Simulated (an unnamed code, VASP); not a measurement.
One calculation of CaB6, two programs

```
Ca B
1.0
    -3.28233    3.28233    3.28233
     3.28233   -3.28233    3.28233
     3.28233    3.28233   -3.28233
Ca B
1 6
Direct
  0.00000 0.00000 0.00000
  0.00000 0.37841 0.37841
  0.00000 0.62159 0.62159
  0.37841 0.00000 0.37841
  0.62159 0.00000 0.62159
  0.37841 0.37841 0.00000
  0.62159 0.62159 0.00000
```

Change from the starting cell: species swapped into the RhF6 type (Im-3m, No. 229).

Alike in both runs: functional PBE; k mesh 4 × 4 × 4; occupations gaussian, width 0.2 eV; no spin polarisation.

The unnamed code relaxed the structure, and its values are those at the end. VASP's run is a single point on that final structure, the one shown.

```csv
,VASP,unnamed code
version,VASP 6.6.1,unnamed code
potentials or method,"VASP PAW PBE potentials, release 64 (Ca_sv, B)","scalar-relativistic, plane waves, PAW"
plane-wave cutoff (eV),500,420
valence electrons in the cell,28,28
```

|  | VASP | unnamed code | unnamed code less VASP |
| --- | --- | --- | --- |
| gap on the k mesh at the Fermi level (eV) | none | none | - |
| pressure (GPa) | 0.7 | 0.7 | -0.03 |

A gap of «none» marks a metal or a gap that the smearing closes. The functional is the same, so the differences come from potentials, cutoffs and numerics.

How long it took:

|  | unnamed code | VASP |
| --- | --- | --- |
| wall time | 9.2 s | not given |
| run on | 1 thread | 1 core |
| processor | Intel Xeon at 2.3 GHz | Intel Xeon 8259CL |
| launch command | `dft run input.yaml --threads 1 --pin off --max-ram 2560MiB --backend cpu --events-out ev --progress --plain --runs-dir out` | `mpirun -np 1 vasp_std > vasp.out` |

Each run was timed once on a host shared with other jobs, which can slow it. The unnamed code's time covers its whole relaxation, of 10 steps. The unnamed code was a development build.
